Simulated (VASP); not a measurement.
**B15As16 (a cell with a defect) (vacancy hop of B): single point with PBE**

B15As16 (a cell with a defect) (vacancy hop of B):

```
CELL_PARAMETERS angstrom
-4.80934 4.80934 -4.80934
4.80934 4.80934 4.80934
4.80934 -4.80934 -4.80934
ATOMIC_POSITIONS crystal
B 0.00097 0.00068 0.74984
B 0.98818 0.24239 0.49555
B 0.00720 0.50701 0.24966
B 0.98773 0.73800 0.99239
B 0.25679 0.01338 0.50010
B 0.24692 0.24799 0.24707
B 0.26327 0.50598 0.99915
B 0.25208 0.75459 0.75118
B 0.49442 0.99430 0.24962
B 0.49676 0.24212 0.00351
B 0.49545 0.74452 0.50647
B 0.75945 0.01313 0.00416
B 0.75342 0.25011 0.74826
B 0.75895 0.50452 0.49513
B 0.75138 0.74957 0.25285
As 0.00216 0.99625 0.99735
As 0.00519 0.25247 0.75519
As 0.00663 0.50052 0.49698
As 0.00470 0.75646 0.25481
As 0.24711 0.99926 0.74401
As 0.25209 0.27001 0.50750
As 0.25129 0.49890 0.24427
As 0.24495 0.74995 0.99759
As 0.50237 0.99673 0.50165
As 0.50089 0.24802 0.25530
As 0.51301 0.49465 0.99240
As 0.50726 0.74949 0.76779
As 0.74232 0.99481 0.24387
As 0.75354 0.25899 0.00245
As 0.73114 0.48831 0.73119
As 0.74915 0.75423 0.50234
```

```yaml
Program: VASP 6.6.1
Task: single point
Functional: PBE
Potentials_or_basis: VASP PAW PBE potentials, release 64 (B, As)
Cutoff: 420 eV
k_mesh: 1 × 1 × 1
Occupations: fermi-dirac, width 0.01 eV
Spin: no spin polarisation
Dipole_correction: no
Charge: -3
Further_INCAR_settings: LREAL = Auto; ALGO = Normal; EDIFF = 1e-06; NBANDS = 84; NELECT = 128.0
```

* Largest force: 0.055 eV/Å

Forces on the atoms (eV/Å):
```
B    0.000 -0.002  0.000
B    0.012 -0.007  0.002
B   -0.004  0.002 -0.003
B    0.002 -0.016  0.002
B    0.006  0.011 -0.002
B   -0.002  0.010  0.006
B   -0.005  0.011  0.003
B    0.004 -0.005  0.004
B    0.001 -0.005  0.000
B   -0.009 -0.011 -0.004
B    0.002 -0.013  0.002
B    0.000  0.006 -0.007
B   -0.001 -0.003 -0.006
B   -0.004  0.006  0.010
B    0.009  0.009 -0.003
As   0.002  0.001  0.002
As  -0.007 -0.003 -0.007
As  -0.001  0.005 -0.018
As  -0.003 -0.013  0.007
As   0.003 -0.001  0.002
As   0.033  0.033 -0.021
As  -0.001  0.000 -0.010
As  -0.006  0.009  0.002
As   0.007  0.005 -0.002
As   0.008 -0.006 -0.008
As  -0.045  0.028  0.015
As  -0.023 -0.032 -0.034
As  -0.020  0.002  0.006
As   0.008  0.005  0.020
As   0.022 -0.029  0.037
As   0.011  0.001  0.005
```

Levels at points of the mesh, in eV from the Fermi level:
```csv
k point,band 62,band 63,band 64,band 65,band 66,band 67
"(0.00, 0.00, 0.00)",-0.32,-0.25,-0.25,0.41,0.44,0.61
```

Wall time 57 s on 1 thread of Intel(R) Xeon(R) Platinum 8488C (Sapphire Rapids) (shared host), peak memory 0.37 GiB.

Caveat: the k points lie up to 0.92 Å⁻¹ apart; the cell carries a net charge on a neutralising background, which shifts energy and pressure; the cell is charged against a uniform background, so pressure and absolute levels hang on convention.
